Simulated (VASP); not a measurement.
# LaZn (Pm-3m) in VASP: elastic constants with LDA

Aim: the elastic constants of LaZn with LDA.

Program: VASP 6.6.1. These are calculated values, not measurements. Logs are shortened: lines on timing, memory, paths and dates and some standing lists are left out, and cuts for length are marked.

### 1 The cell of the first run

The structure is cubic, space group Pm-3m (No. 221). Conventional cell: a = 3.644 Å, b = 3.644 Å, c = 3.644 Å, α = 90.00°, β = 90.00°, γ = 90.00°. La (site symmetry m-3m) has 8 Zn at 3.16 Å and 6 La at 3.64 Å within 4.2 Å. Within 4.2 Å of Zn (site symmetry m-3m) lie 8 La at 3.16 Å and 6 Zn at 3.64 Å.

### 2 Elastic constants, LDA

INCAR

```
PREC     = Accurate       # precision mode
ENCUT    = 600            # plane-wave cutoff, eV
EDIFF    = 1E-8           # SCF threshold, eV
ISMEAR   = -1             # smearing method
SIGMA    = 0.05           # smearing width, eV
LREAL    = False          # projectors in reciprocal space
LASPH    = True           # aspherical terms in the spheres
NELM     = 100            # most SCF steps
ALGO     = Normal         # electronic algorithm
ISIF     = 3              # what is computed and relaxed
LWAVE    = False          # write WAVECAR
LCHARG   = True           # write CHGCAR
IBRION   = 6              # ionic algorithm
NFREE    = 2            
POTIM    = 0.015          # step
NSW      = 1              # ionic steps
```

KPOINTS

```
Automatic mesh
0
Gamma
  12 12 12
```

POSCAR

```
LaZn
1.0
    3.6440950151      0.0000000000      0.0000000000
    0.0000000000      3.6440950151      0.0000000000
    0.0000000000      0.0000000000      3.6440950151
La Zn
1 1
Direct
    0.5000000000      0.5000000000      0.5000000000
    0.0000000000      0.0000000000      0.0000000000
```

Potentials or basis: VASP PAW LDA potentials, release 64 (La, Zn).

Started as:

```console
$ cat potpaw_LDA.64/La/POTCAR potpaw_LDA.64/Zn/POTCAR > POTCAR
$ mpirun -np 1 vasp_std > vasp.out
```

OUTCAR:

```text
PREC = Accurate
   ENCUT = 600
   EDIFF = 1E-8
   ISMEAR = -1
   LREAL = False
   LASPH = True
   NELM = 100
   ISIF = 3
   IBRION = 6
   NFREE = 2
   POTIM = 0.015
   NSW = 1

 ion  position               nearest neighbor table
   1  0.500  0.500  0.500-   2 3.16   2 3.16   2 3.16   2 3.16   2 3.16   2 3.16   2 3.16   2 3.16

   2  0.000  0.000  0.000-   1 3.16   1 3.16   1 3.16   1 3.16   1 3.16   1 3.16   1 3.16   1 3.16

  LATTYP: Found a simple cubic cell.
 ALAT       =     3.6440950151

  Lattice vectors:

 A1 = (   3.6440950151,   0.0000000000,   0.0000000000)
 A2 = (   0.0000000000,   3.6440950151,   0.0000000000)
 A3 = (   0.0000000000,   0.0000000000,   3.6440950151)

Analysis of symmetry for initial positions (statically):
=====================================================================
 Subroutine PRICEL returns:
 Original cell was already a primitive cell.

 Routine SETGRP: Setting up the symmetry group for a
 simple cubic supercell.

 Subroutine GETGRP returns: Found 48 space group operations
 (whereof 48 operations were pure point group operations)
 out of a pool of 48 trial point group operations.

The static configuration has the point symmetry O_h .

Analysis of symmetry for dynamics (positions and initial velocities):
=====================================================================
 Subroutine PRICEL returns:
 Original cell was already a primitive cell.

 Routine SETGRP: Setting up the symmetry group for a
 simple cubic supercell.

 Subroutine GETGRP returns: Found 48 space group operations
 (whereof 48 operations were pure point group operations)
 out of a pool of 48 trial point group operations.

The dynamic configuration has the point symmetry O_h .

 Subroutine INISYM returns: Found 48 space group operations
 (whereof 48 operations are pure point group operations),
 and found     1 'primitive' translations

----------------------------------------------------------------------------------------

                                     Primitive cell

  volume of cell :      48.3915

  direct lattice vectors                    reciprocal lattice vectors
     3.644095015  0.000000000  0.000000000     0.274416555  0.000000000  0.000000000
     0.000000000  3.644095015  0.000000000     0.000000000  0.274416555  0.000000000
     0.000000000  0.000000000  3.644095015     0.000000000  0.000000000  0.274416555

  length of vectors
     3.644095015  3.644095015  3.644095015     0.274416555  0.274416555  0.274416555

  position of ions in fractional coordinates (direct lattice)
     0.500000000  0.500000000  0.500000000
     0.000000000  0.000000000  0.000000000

  ion indices of the primitive-cell ions
   primitive index   ion index
                 1           1
                 2           2

----------------------------------------------------------------------------------------

 KPOINTS: Automatic mesh

Automatic generation of k-mesh.
 Grid dimensions read from file:
 generate k-points for:   12   12   12

 Generating k-lattice:

[... 108 lines left out ...]
  free energy    TOTEN  =        -8.00935115 eV

  energy without entropy =       -7.99680121  energy(sigma->0) =       -8.00307618

------------------------ aborting loop because EDIFF is reached ----------------------------------------

  FORCE on cell =-STRESS in cart. coord.  units (eV):
  Direction    XX          YY          ZZ          XY          YZ          ZX
  --------------------------------------------------------------------------------------
  -------------------------------------------------------------------------------------
  Total        0.0085542      0.0085542      0.0085542      0.0000000      0.0000000      0.0000000
  in kB        0.2832183      0.2832183      0.2832183      0.0000000      0.0000000      0.0000000
  external PRESSURE =       0.2832183 kB  Pullay stress =       0.0000000 kB
[... 89 lines left out ...]
  FREE ENERGIE OF THE ION-ELECTRON SYSTEM (eV)
  ---------------------------------------------------
  free  energy   TOTEN  =        -8.0063281815 eV

  energy  without entropy=       -7.9939395236  energy(sigma->0) =       -8.00013385

[... ionic steps 4 to 14 ...]

--------------------------------------- Ionic step       15  -------------------------------------------

 number of electron      22.9999992 magnetization

------------------------ aborting loop because EDIFF is reached ----------------------------------------
[... 67 lines left out ...]
--------------------------------------- Ionic step       17  -------------------------------------------

 number of electron      22.9999992 magnetization

 Free energy of the ion-electron system (eV)
  ---------------------------------------------------
  ext. energy  EPLUGINS =         0.00000000
  ---------------------------------------------------
  free energy    TOTEN  =        -8.00906403 eV

  energy without entropy =       -7.99651654  energy(sigma->0) =       -8.00279028

 E-fermi :   6.7797     XC(G=0): -10.7617

 val. band max:        6.7725680935   @ k =   0.0000   0.4167   0.0000
 cond. band min:       6.8143639471   @ k =   0.0833   0.3333   0.0833
 fundamental gap:      0.0417958537
 Fermi energy:         6.7796764019

 k-point     1 :       0.0000    0.0000    0.0000
  band No.  band energies     occupation
      1     -25.7491      2.00000
      2      -9.0698      2.00000
      3      -9.0698      2.00000
      4      -9.0697      2.00000
      5      -0.4975      2.00000
      6      -0.4973      2.00000
      7      -0.3250      2.00000
      8      -0.3249      2.00000
      9      -0.3249      2.00000
     10       0.5370      2.00000
     11       6.3033      1.99985
     12       6.3038      1.99985
     13       8.5728      0.00000
     14       8.5728      0.00000
[... 401 lines left out ...]
      2      -9.9447      2.00000
      3      -9.7348      2.00000
      4      -8.8931      2.00000
      5      -0.4313      2.00000
      6      -0.4158      2.00000
      7      -0.3912      2.00000
      8      -0.3671      2.00000
      9      -0.2288      2.00000
     10       2.6021      2.00000
     11       5.9236      2.00000
     12       7.4164      0.00001
     13       8.0685      0.00000
     14       8.4294      0.00000
     15       8.5575      0.00000

 [... further k-points ...]
[... 5 lines left out ...]
  --------------------------------------------------------------------------------------
  -------------------------------------------------------------------------------------
  Total        0.0162547      0.0167554      0.0167554     -0.0000000      0.0000000      0.0000000
  in kB        0.5381720      0.5547486      0.5547486     -0.0000000      0.0000000      0.0000000
  external PRESSURE =       0.5492231 kB  Pullay stress =       0.0000000 kB
[... 17 lines left out ...]
  FREE ENERGIE OF THE ION-ELECTRON SYSTEM (eV)
  ---------------------------------------------------
  free  energy   TOTEN  =        -8.0090640259 eV

  energy  without entropy=       -7.9965165375  energy(sigma->0) =       -8.00279028

 INTERNAL STRAIN TENSORS FROM STRAINED CELLS
 ============================================

 INTERNAL STRAIN TENSOR FOR ION    1 for displacements in x,y,z  (eV/Angst):
          X           Y           Z          XY          YZ          ZX
  --------------------------------------------------------------------------------
  x     0.00000     0.00000     0.00000     0.00000     0.00000     0.00000
  y     0.00000     0.00000     0.00000     0.00000     0.00000     0.00000
  z     0.00000     0.00000     0.00000     0.00000     0.00000     0.00000

 INTERNAL STRAIN TENSORS FROM DISPLACED ATOMS
 ============================================

 INTERNAL STRAIN TENSOR FOR ION    1 for displacements in x,y,z  (eV/Angst):
          X           Y           Z          XY          YZ          ZX
  --------------------------------------------------------------------------------
  x     0.00000     0.00000     0.00000     0.00000     0.00000     0.00000
  y     0.00000     0.00000     0.00000     0.00000     0.00000     0.00000
  z     0.00000     0.00000     0.00000     0.00000     0.00000     0.00000

 INTERNAL STRAIN TENSOR FOR ION    2 for displacements in x,y,z  (eV/Angst):
          X           Y           Z          XY          YZ          ZX
  --------------------------------------------------------------------------------
  x     0.00000     0.00000     0.00000     0.00000     0.00000     0.00000
  y     0.00000     0.00000     0.00000     0.00000     0.00000     0.00000
  z     0.00000     0.00000     0.00000     0.00000     0.00000     0.00000

 Eigenvectors and eigenvalues of the dynamical matrix
 ----------------------------------------------------

   1 f  =    3.740198 THz    23.500358 2PiTHz  124.759578 cm-1    15.468209 meV
             X         Y         Z           dx          dy          dz
      1.822048  1.822048  1.822048    -0.000000   -0.000000   -0.566185
      0.000000  0.000000  0.000000     0.000000    0.000000    0.824278
[... 21 lines left out ...]
   6 f/i=    0.001931 THz     0.012133 2PiTHz    0.064412 cm-1     0.007986 meV
             X         Y         Z           dx          dy          dz
      1.822048  1.822048  1.822048     0.824278   -0.000000   -0.000000
      0.000000  0.000000  0.000000     0.566185    0.000000    0.000000

--------------------------------------------------------------------------------------------------------

 ELASTIC MODULI CONTR FROM IONIC RELAXATION (kBar)
 Direction    XX          YY          ZZ          XY          YZ          ZX
 --------------------------------------------------------------------------------
 XX           0.0000      0.0000      0.0000      0.0000      0.0000      0.0000
 YY           0.0000      0.0000      0.0000      0.0000      0.0000      0.0000
 ZZ           0.0000      0.0000      0.0000      0.0000      0.0000      0.0000
 XY           0.0000      0.0000      0.0000      0.0000      0.0000      0.0000
 YZ           0.0000      0.0000      0.0000      0.0000      0.0000      0.0000
 ZX           0.0000      0.0000      0.0000      0.0000      0.0000      0.0000
 --------------------------------------------------------------------------------

 TOTAL ELASTIC MODULI (kBar)
 Direction    XX          YY          ZZ          XY          YZ          ZX
 --------------------------------------------------------------------------------
 XX         809.6164    468.2568    468.2568     -0.0000      0.0000     -0.0000
 YY         468.2568    809.6164    468.2568      0.0000     -0.0000     -0.0000
 ZZ         468.2568    468.2568    809.6164      0.0000      0.0000      0.0000
 XY          -0.0000      0.0000      0.0000    430.4538      0.0000      0.0000
 YZ           0.0000     -0.0000      0.0000      0.0000    430.4538      0.0000
 ZX          -0.0000     -0.0000      0.0000      0.0000      0.0000    430.4538
 --------------------------------------------------------------------------------
```

It took 1.7 h on 1 thread of Intel Xeon 8259CL, shared host; peak memory 0.93 GiB.

Results:

- Elastic constants C11, C12, C44: 81, 47, 43 GPa
- Voigt bulk modulus: 58 GPa
- Highest phonon frequency at Γ: 125 cm⁻¹

Phonon frequencies in cm⁻¹ (negative: imaginary):
```
              q point        frequencies
(0.000, 0.000, 0.000)  0 0 0 125 125 125
```

Elastic tensor in Voigt notation (GPa, in the Cartesian axes of the cell as first typed):
```
81 47 47  0  0  0
47 81 47  0  0  0
47 47 81  0  0  0
 0  0  0 43  0  0
 0  0  0  0 43  0
 0  0  0  0  0 43
```

Clamped-ion elastic tensor (GPa):
```
81 47 47  0  0  0
47 81 47  0  0  0
47 47 81  0  0  0
 0  0  0 43  0  0
 0  0  0  0 43  0
 0  0  0  0  0 43
```

Caveat: spin-orbit coupling is left out, which moves the levels of the heavy elements.
